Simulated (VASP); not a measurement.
# BaTiO3 (P4mm) in VASP: notebook

BaTiO3 is run at these levels: PBE+U; tasks: relaxation of cell and atoms.

All numbers are computed with VASP 6.6.1; they aren't measurements. Logs are shortened: lines on timing, memory, paths and dates and some standing lists are left out, and cuts for length are marked.

**1. The cell of the first run**

It takes space group P4mm (No. 99, tetragonal). The conventional cell has a = 3.990 Å, b = 3.990 Å, c = 4.103 Å, α = 90.00°, β = 90.00°, γ = 90.00°. Within 3.7 Å of Ba (site symmetry 4mm) lie 12 O at 2.81 to 2.92 Å and 8 Ti at 3.45 to 3.53 Å. Ti (site symmetry 4mm) has 6 O at 1.84 to 2.26 Å within 2.4 Å. Within 2.7 Å of O (site symmetry 2mm) lie 2 Ti at 2.00 Å. O (site symmetry 4mm) has 2 Ti at 1.84 to 2.26 Å within 2.4 Å.

**2. Relaxation of cell and atoms, PBE+U**

The input, INCAR:

```
SYSTEM = BaTiO3
ALGO     = Normal         ! electronic algorithm
EDIFF    = 1E-6           ! SCF threshold, eV
EDIFFG   = -0.005         ! ionic threshold
ENCUT    = 600            ! plane-wave cutoff, eV
GGA      = PE             ! functional
IBRION   = 2              ! ionic algorithm
ISIF     = 3              ! what is computed and relaxed
ISMEAR   = 0              ! smearing method
LASPH    = .True.         ! aspherical terms in the spheres
LCHARG   = .False.        ! write CHGCAR
LDAU     = .True.         ! DFT+U
LDAUJ    = 0 0 0        
LDAUL    = -1 2 -1        ! shell
LDAUPRINT= 1            
LDAUTYPE = 2            
LDAUU    = 0 4 0          ! U, eV
LMAXMIX  = 4              ! l up to which the mixer works
LREAL    = .False.        ! projectors in reciprocal space
LWAVE    = .False.        ! write WAVECAR
NELM     = 150            ! most SCF steps
NSW      = 100            ! ionic steps
PREC     = Accurate       ! precision mode
SIGMA    = 0.02           ! smearing width, eV
```

The input, KPOINTS:

```
k-points
0
Gamma
  8 8 8
  0 0 0
```

The input, POSCAR:

```
BaTiO3
1.0
    3.9903792100      0.0000000000      0.0000000000
    0.0000000000      3.9903792100      0.0000000000
    0.0000000000      0.0000000000      4.1026553900
Ba Ti O
1 1 3
Direct
    0.5000000000      0.5000000000      0.5825414600
    0.0000000000      0.0000000000      0.1000427000
    0.0000000000      0.5000000000      0.0642205400
    0.5000000000      0.0000000000      0.0642205400
    0.0000000000      0.0000000000      0.5489717500
```

Potentials or basis: VASP PAW PBE potentials, release 64 (Ba_sv, Ti_sv, O).

Run with:

```
cat potpaw_PBE.64/Ba_sv/POTCAR potpaw_PBE.64/Ti_sv/POTCAR potpaw_PBE.64/O/POTCAR > POTCAR
mpirun -np 1 vasp_std > vasp.out
```

OUTCAR:

```text
SYSTEM = BaTiO3
   EDIFF = 1E-6
   EDIFFG = -0.005
   ENCUT = 600
   GGA = PE
   IBRION = 2
   ISIF = 3
   ISMEAR = 0
   LASPH = .True.
   LREAL = .False.
   NELM = 150
   NSW = 100
   PREC = Accurate

 ion  position               nearest neighbor table
   1  0.500  0.500  0.583-   3 2.81   4 2.81   4 2.81   3 2.81   5 2.82   5 2.82   5 2.82   5 2.82
                             3 2.92   4 2.92   3 2.92   4 2.92   2 3.45   2 3.45   2 3.45   2 3.45
   2  0.000  0.000  0.100-   5 1.84   4 2.00   3 2.00   3 2.00   4 2.00   5 2.26   1 3.45   1 3.45
                             1 3.45   1 3.45   1 3.53   1 3.53   1 3.53   1 3.53
   3  0.000  0.500  0.064-   2 2.00   2 2.00   1 2.81   1 2.81   1 2.92   1 2.92
   4  0.500  0.000  0.064-   2 2.00   2 2.00   1 2.81   1 2.81   1 2.92   1 2.92
   5  0.000  0.000  0.549-   2 1.84   2 2.26   1 2.82   1 2.82   1 2.82   1 2.82

  LATTYP: Found a simple tetragonal cell.
 ALAT       =     3.9903792100
 C/A-ratio  =     1.0281367194

  Lattice vectors:

 A1 = (   3.9903792100,   0.0000000000,   0.0000000000)
 A2 = (   0.0000000000,   3.9903792100,   0.0000000000)
 A3 = (   0.0000000000,   0.0000000000,   4.1026553900)

Analysis of symmetry for initial positions (statically):
=====================================================================
 Subroutine PRICEL returns:
 Original cell was already a primitive cell.

 Routine SETGRP: Setting up the symmetry group for a
 simple tetragonal supercell.

 Subroutine GETGRP returns: Found  8 space group operations
 (whereof  8 operations were pure point group operations)
 out of a pool of 16 trial point group operations.

The static configuration has the point symmetry C_4v.

Analysis of symmetry for dynamics (positions and initial velocities):
=====================================================================
 Subroutine PRICEL returns:
 Original cell was already a primitive cell.

 Routine SETGRP: Setting up the symmetry group for a
 simple tetragonal supercell.

 Subroutine GETGRP returns: Found  8 space group operations
 (whereof  8 operations were pure point group operations)
 out of a pool of 16 trial point group operations.

The dynamic configuration has the point symmetry C_4v.

 Subroutine INISYM returns: Found  8 space group operations
 (whereof  8 operations are pure point group operations),
 and found     1 'primitive' translations

[... 265 lines left out ...]
  free  energy   TOTEN  =       -37.3380471590 eV

  energy  without entropy=      -37.3380471590  energy(sigma->0) =      -37.33804716

[... ionic steps 4 to 26 ...]

--------------------------------------- Ionic step       27  -------------------------------------------

 number of electron      40.0000014 magnetization

------------------------ aborting loop because EDIFF is reached ----------------------------------------
[... 67 lines left out ...]
  FREE ENERGIE OF THE ION-ELECTRON SYSTEM (eV)
  ---------------------------------------------------
  free  energy   TOTEN  =       -37.3543641113 eV

  energy  without entropy=      -37.3543641113  energy(sigma->0) =      -37.35436411

atom =   2  type =  2  l = 2

 onsite density matrix

spin component  1

  0.1021  0.0000  0.0000 -0.0000  0.0000
  0.0000  0.1021  0.0000  0.0000  0.0000
  0.0000  0.0000  0.2300  0.0000  0.0000
 -0.0000  0.0000  0.0000  0.1021  0.0000
  0.0000  0.0000  0.0000  0.0000  0.2299

spin component  2

  0.1021  0.0000  0.0000 -0.0000  0.0000
  0.0000  0.1021  0.0000  0.0000  0.0000
  0.0000  0.0000  0.2300  0.0000  0.0000
 -0.0000  0.0000  0.0000  0.1021  0.0000
  0.0000  0.0000  0.0000  0.0000  0.2299

 occupancies and eigenvectors

  o =  0.1021  v =  1.0000  0.0000  0.0000  0.0000  0.0000  0.0000  0.0000  0.0000  0.0000  0.0000      0.0000  0.0000  0.0000  0.0000  0.0000  0.0000  0.0000  0.0000  0.0000  0.0000
  o =  0.1021  v =  0.0000  0.0000  0.0000  0.0000  0.0000  1.0000  0.0000  0.0000  0.0000  0.0000      0.0000  0.0000  0.0000  0.0000  0.0000  0.0000  0.0000  0.0000  0.0000  0.0000
  o =  0.1021  v =  0.0000 -0.7341 -0.0000 -0.6790  0.0000  0.0000  0.0000  0.0000  0.0000  0.0000      0.0000  0.0000  0.0000  0.0000  0.0000  0.0000  0.0000  0.0000  0.0000  0.0000
  o =  0.1021  v =  0.0000  0.0000  0.0000  0.0000  0.0000  0.0000 -0.7341 -0.0000 -0.6790  0.0000      0.0000  0.0000  0.0000  0.0000  0.0000  0.0000  0.0000  0.0000  0.0000  0.0000
  o =  0.1021  v =  0.0000 -0.6790  0.0000  0.7341  0.0000  0.0000  0.0000  0.0000  0.0000  0.0000      0.0000  0.0000  0.0000  0.0000  0.0000  0.0000  0.0000  0.0000  0.0000  0.0000
  o =  0.1021  v =  0.0000  0.0000  0.0000  0.0000  0.0000  0.0000 -0.6790  0.0000  0.7341  0.0000      0.0000  0.0000  0.0000  0.0000  0.0000  0.0000  0.0000  0.0000  0.0000  0.0000
  o =  0.2299  v =  0.0000 -0.0000 -0.0000  0.0000 -1.0000  0.0000  0.0000  0.0000  0.0000  0.0000      0.0000  0.0000  0.0000  0.0000  0.0000  0.0000  0.0000  0.0000  0.0000  0.0000
  o =  0.2299  v =  0.0000  0.0000  0.0000  0.0000  0.0000  0.0000 -0.0000 -0.0000  0.0000 -1.0000      0.0000  0.0000  0.0000  0.0000  0.0000  0.0000  0.0000  0.0000  0.0000  0.0000
  o =  0.2300  v =  0.0000  0.0000  0.0000  0.0000  0.0000  0.0000  0.0000 -1.0000  0.0000  0.0000      0.0000  0.0000  0.0000  0.0000  0.0000  0.0000  0.0000  0.0000  0.0000  0.0000
  o =  0.2300  v =  0.0000  0.0000 -1.0000  0.0000  0.0000  0.0000  0.0000  0.0000  0.0000  0.0000      0.0000  0.0000  0.0000  0.0000  0.0000  0.0000  0.0000  0.0000  0.0000  0.0000

--------------------------------------- Ionic step       29  -------------------------------------------

 number of electron      40.0000013 magnetization

 Free energy of the ion-electron system (eV)
  ---------------------------------------------------
  ext. energy  EPLUGINS =         0.00000000
  ---------------------------------------------------
  free energy    TOTEN  =       -37.35436199 eV

  energy without entropy =      -37.35436199  energy(sigma->0) =      -37.35436199

 E-fermi :   3.8511     XC(G=0): -11.0630

 val. band max:        3.6747383097   @ k =   0.5000   0.5000   0.5000
 cond. band min:       5.7979410858   @ k =   0.0000   0.0000   0.0000
 fundamental gap:      2.1232027761
 Fermi energy:         3.8510656144

 k-point     1 :       0.0000    0.0000    0.0000
  band No.  band energies     occupation
      1     -54.2486      2.00000
      2     -30.3901      2.00000
      3     -30.3901      2.00000
      4     -30.3901      2.00000
      5     -21.2380      2.00000
      6     -13.1852      2.00000
[... 637 lines left out ...]
     23       7.4215      0.00000
     24       7.9394      0.00000

 [... further k-points ...]
[... 5 lines left out ...]
  --------------------------------------------------------------------------------------
  -------------------------------------------------------------------------------------
  Total        0.0106934      0.0106934      0.0157398      0.0000000     -0.0000000      0.0000000
  in kB        0.2569463      0.2569463      0.3782027      0.0000000     -0.0000000      0.0000000
  external PRESSURE =       0.2973651 kB  Pullay stress =       0.0000000 kB
[... 20 lines left out ...]
  FREE ENERGIE OF THE ION-ELECTRON SYSTEM (eV)
  ---------------------------------------------------
  free  energy   TOTEN  =       -37.3543619893 eV

  energy  without entropy=      -37.3543619893  energy(sigma->0) =      -37.35436199

 reached required accuracy - stopping structural energy minimisation
```

OSZICAR:

```text
N       E                     dE             d eps       ncg     rms          rms(c)
DAV:   1     0.483822665901E+03    0.48382E+03   -0.21638E+04  3600   0.195E+03
DAV:   2     0.746060544929E+01   -0.47636E+03   -0.46787E+03  4320   0.510E+02
[... 229 lines left out ...]
  28 F= -.37354364E+02 E0= -.37354364E+02  d E =-.550776E-05
       N       E                     dE             d eps       ncg     rms          rms(c)
DAV:   1    -0.373543799226E+02   -0.16174E-04   -0.15280E-03  4320   0.420E-01    0.368E-02
DAV:   2    -0.373543641045E+02    0.15818E-04   -0.11443E-04  4008   0.915E-02    0.146E-02
DAV:   3    -0.373543613787E+02    0.27258E-05   -0.25503E-05  4480   0.339E-02    0.335E-03
DAV:   4    -0.373543619893E+02   -0.61061E-06   -0.41183E-06  3672   0.111E-02
  29 F= -.37354362E+02 E0= -.37354362E+02  d E =-.338573E-05
```

Run time: 13 min. Hardware: 1 thread of Intel Xeon 6975P-C (Granite Rapids), shared host; peak memory 0.28 GiB.

What came out:

| Quantity | Value |
| --- | --- |
| Free energy | -37.3544 eV |
| Relaxed volume | 13.34 Å³/atom |
| Relaxed cell | a = 4.055 Å, b = 4.055 Å, c = 4.055 Å, α = 90.00°, β = 90.00°, γ = 90.00° |
| Space group after relaxing (to 0.1 Å) | Pm-3m (No. 221) |
| Energy gained by relaxing | 14.5 meV/atom |
| Ionic steps | 29 |
| Pressure after relaxing | 0.0 GPa |
| Band gap on the k mesh | 2.12 eV (least direct gap 2.34 eV) |

Forces in eV/Å, atoms in the order of the input:
```
Ba   0.000  0.000 -0.002
Ti   0.000  0.000 -0.003
O    0.000  0.000  0.002
O    0.000  0.000  0.002
O    0.000  0.000  0.001
```

The path:
```tsv
step	energy change (eV)	largest force (eV/Å)	pressure (GPa)	volume (Å³)
1	0.0000	0.8135	6.21	65.33
2	0.0063	0.3891	-6.30	70.23
3	-0.0560	0.1441	-0.33	67.60
4	-0.0560	0.1543	-0.25	67.56
5	-0.0591	0.1349	-0.16	67.43
6	-0.0650	0.1462	0.20	67.03
7	-0.0564	0.2114	1.49	66.21
8	-0.0656	0.1673	0.44	66.87
9	-0.0678	0.1141	-0.11	67.00
10	-0.0686	0.1067	-0.61	67.13
11	-0.0705	0.0782	-0.10	66.84
12	-0.0710	0.0523	0.39	66.59
13	-0.0719	0.0312	0.17	66.66
14	-0.0722	0.0331	-0.05	66.73
15	-0.0722	0.0326	-0.04	66.73
16	-0.0723	0.0200	0.00	66.70
17	-0.0723	0.0159	0.05	66.68
18	-0.0723	0.0148	0.05	66.68
19	-0.0723	0.0173	0.04	66.69
20	-0.0723	0.0160	0.04	66.69
21	-0.0723	0.0154	0.05	66.69
22	-0.0723	0.0120	-0.02	66.73
23	-0.0723	0.0117	-0.08	66.75
24	-0.0723	0.0071	-0.07	66.72
25	-0.0723	0.0120	-0.03	66.71
26	-0.0724	0.0106	-0.02	66.71
27	-0.0724	0.0101	-0.03	66.72
28	-0.0724	0.0061	-0.01	66.70
29	-0.0724	0.0028	0.03	66.68
```

Final structure:
```yaml
crystal:
  lattice:
    - [4.05515, 0.00000, 0.00000]
    - [0.00000, 4.05515, 0.00000]
    - [0.00000, 0.00000, 4.05480]
  atoms:
    - { symbol: Ba, position: [0.50000, 0.50000, 0.57239] }
    - { symbol: Ti, position: [0.00000, 0.00000, 0.07289] }
    - { symbol: O, position: [0.00000, 0.50000, 0.07168] }
    - { symbol: O, position: [0.50000, 0.00000, 0.07168] }
    - { symbol: O, position: [0.00000, 0.00000, 0.57136] }
```

Levels at points of the mesh, in eV from the valence-band top:
```
           k point  band 16  band 17  band 18  band 19  band 20  band 21  band 22  band 23  band 24
(0.00, 0.00, 0.00)    -1.04    -1.04    -0.22    -0.22    -0.22     2.12     2.12     2.12     3.68
(0.50, 0.00, 0.00)    -1.83    -1.70    -1.70    -0.78    -0.78     2.29     3.68     3.71     3.71
(0.50, 0.50, 0.00)    -2.49    -1.89    -0.91    -0.91    -0.09     3.73     3.73     4.14     4.43
(0.00, 0.00, 0.50)    -1.83    -1.70    -1.70    -0.78    -0.78     2.29     3.68     3.71     3.71
(0.50, 0.00, 0.50)    -2.49    -1.89    -0.91    -0.91    -0.09     3.73     3.73     4.14     4.43
(0.50, 0.50, 0.50)    -2.33    -2.33     0.00     0.00     0.00     4.35     4.35     4.35     6.48
```

Eigenvalues of the final occupation matrices:
```tsv
site	spin	trace	eigenvalues
site 2 d	1	0.77	0.10 0.10 0.10 0.23 0.23
site 2 d	2	0.77	0.10 0.10 0.10 0.23 0.23
```

Caveat: spin-orbit coupling is left out, which moves the levels of the heavy elements. A k mesh can miss the band edges.

**3. Relaxation of cell and atoms, PBE+U, target pressure 1 GPa, at which the enthalpy is minimised**

This run uses another cell than the first one, of 13.15 Å³/atom.

The input, INCAR:

```
SYSTEM = BaTiO3
PREC     = Accurate       ! precision mode
ENCUT    = 600            ! plane-wave cutoff, eV
EDIFF    = 1E-6           ! SCF threshold, eV
ISMEAR   = 0              ! smearing method
SIGMA    = 0.02           ! smearing width, eV
LREAL    = .FALSE.        ! projectors in reciprocal space
LASPH    = .TRUE.         ! aspherical terms in the spheres
NELM     = 150            ! most SCF steps
ALGO     = Normal         ! electronic algorithm
ISIF     = 3              ! what is computed and relaxed
LWAVE    = .FALSE.        ! write WAVECAR
LCHARG   = .FALSE.        ! write CHGCAR
LMAXMIX  = 4              ! l up to which the mixer works
LDAU     = .TRUE.         ! DFT+U
LDAUTYPE = 2            
LDAUL    = -1 2 -1        ! shell
LDAUU    = 0 4 0          ! U, eV
LDAUJ    = 0 0 0        
LDAUPRINT= 1            
GGA      = PE             ! functional
IBRION   = 2              ! ionic algorithm
NSW      = 70             ! ionic steps
EDIFFG   = -0.008         ! ionic threshold
PSTRESS  = 10.0
```

The input, KPOINTS:

```
regular mesh
0
G
  8 8 8
  0 0 0
```

The input, POSCAR:

```
BaTiO3
1.0
    3.9985251435      0.0000000000      0.0000000000
    0.0000000000      3.9985251435      0.0000000000
    0.0000000000      0.0000000000      4.1128482688
Ba Ti O
1 1 3
Direct
    0.5000000000      0.5000000000      0.5848172285
    0.0000000000      0.0000000000      0.0992281285
    0.0000000000      0.5000000000      0.0633774041
    0.5000000000      0.0000000000      0.0633774041
    0.0000000000      0.0000000000      0.5491968248
```

Potentials or basis: VASP PAW PBE potentials, release 64 (Ba_sv, Ti_sv, O).

Run with:

```
cat potpaw_PBE.64/Ba_sv/POTCAR potpaw_PBE.64/Ti_sv/POTCAR potpaw_PBE.64/O/POTCAR > POTCAR
mpirun -np 1 vasp_std > vasp.out
```

Wall time 13 min (1 thread of Intel Xeon 6975P-C (Granite Rapids), shared host); peak memory 0.31 GiB.

Results (log left out):

```yaml
Free_energy: -37.3538 eV
Relaxed_volume: 13.25 Å³/atom
Relaxed_cell: a = 4.047 Å, b = 4.047 Å, c = 4.047 Å, α = 90.00°, β = 90.00°, γ = 90.00°
Space_group_after_relaxing_to_0.1_Å: Pm-3m (No. 221)
Energy_change_on_relaxing_the_run_minimises_the_enthalpy: -10.6 meV/atom
Ionic_steps: 31
Pressure_after_relaxing: 1.0 GPa
Largest_force_after_relaxing: 0.004 eV/Å
Band_gap_on_the_k_mesh: 2.14 eV (least direct gap 2.35 eV)
```

Forces on the atoms (eV/Å):
```
Ba   0.000  0.000  0.004
Ti   0.000  0.000 -0.001
O    0.000  0.000 -0.003
O    0.000  0.000 -0.003
O    0.000  0.000  0.004
```

The path:
```
step  energy change (eV)  largest force (eV/Å)  pressure (GPa)  volume (Å³)
   1              0.0000                0.6710            4.97        65.76
   2             -0.0190                0.2392           -3.62        68.91
   3             -0.0371                0.1684            0.50        67.27
   4             -0.0402                0.1362            0.68        67.05
   5             -0.0453                0.1123            1.49        66.39
   6             -0.0257                0.1549            4.23        65.07
   7             -0.0450                0.1249            1.98        66.11
   8             -0.0494                0.1090            1.19        66.36
   9             -0.0519                0.0912            0.35        66.64
  10             -0.0516                0.0947            0.46        66.58
  11             -0.0524                0.0688            0.59        66.51
  12             -0.0523                0.0201            0.99        66.29
  13             -0.0526                0.0215            0.93        66.32
  14             -0.0528                0.0145            1.04        66.27
  15             -0.0527                0.0114            1.11        66.25
  16             -0.0527                0.0113            1.10        66.24
  17             -0.0526                0.0110            1.13        66.24
  18             -0.0526                0.0107            1.13        66.24
  19             -0.0533                0.0092            0.86        66.35
  20             -0.0530                0.0100            0.99        66.29
  21             -0.0530                0.0099            1.00        66.30
  22             -0.0532                0.0097            0.95        66.32
  23             -0.0531                0.0100            0.96        66.30
  24             -0.0530                0.0099            0.98        66.30
  25             -0.0530                0.0102            0.97        66.30
  26             -0.0530                0.0092            0.98        66.30
  27             -0.0531                0.0101            0.97        66.30
  28             -0.0531                0.0189            0.96        66.31
  29             -0.0530                0.0156            0.98        66.29
  30             -0.0528                0.0083            1.04        66.26
  31             -0.0529                0.0041            1.04        66.27
```

Final structure:
```
Ba Ti O
1.0
     4.04690    0.00000    0.00000
     0.00000    4.04690    0.00000
     0.00000    0.00000    4.04651
Ba Ti O
1 1 3
Cartesian
  2.0234 2.0234 2.3140
  0.0000 0.0000 0.2913
  0.0000 2.0234 0.2917
  2.0234 0.0000 0.2917
  0.0000 0.0000 2.3145
```

Levels at points of the mesh, in eV from the valence-band top:
| k point | band 17 | band 18 | band 19 | band 20 | band 21 | band 22 | band 23 | band 24 |
| --- | --- | --- | --- | --- | --- | --- | --- | --- |
| (0.00, 0.00, 0.00) | -1.05 | -0.22 | -0.22 | -0.22 | 2.14 | 2.14 | 2.14 | 3.72 |
| (0.50, 0.00, 0.00) | -1.71 | -1.71 | -0.78 | -0.78 | 2.31 | 3.72 | 3.74 | 3.74 |
| (0.50, 0.50, 0.00) | -1.89 | -0.90 | -0.90 | -0.09 | 3.76 | 3.76 | 4.17 | 4.48 |
| (0.00, 0.00, 0.50) | -1.71 | -1.71 | -0.78 | -0.78 | 2.31 | 3.72 | 3.75 | 3.75 |
| (0.50, 0.00, 0.50) | -1.89 | -0.90 | -0.90 | -0.09 | 3.76 | 3.76 | 4.17 | 4.48 |
| (0.50, 0.50, 0.50) | -2.33 | 0.00 | 0.00 | 0.00 | 4.39 | 4.39 | 4.39 | 6.51 |

Eigenvalues of the final occupation matrices:
```csv
site,spin,trace,eigenvalues
site 2 d,1,0.77,0.10 0.10 0.10 0.23 0.23
site 2 d,2,0.77,0.10 0.10 0.10 0.23 0.23
```

Caveat: the cell is relaxed towards a set pressure, so the run minimises the enthalpy, not the energy; spin-orbit coupling is left out, which moves the levels of the heavy elements. A k mesh can miss the band edges.
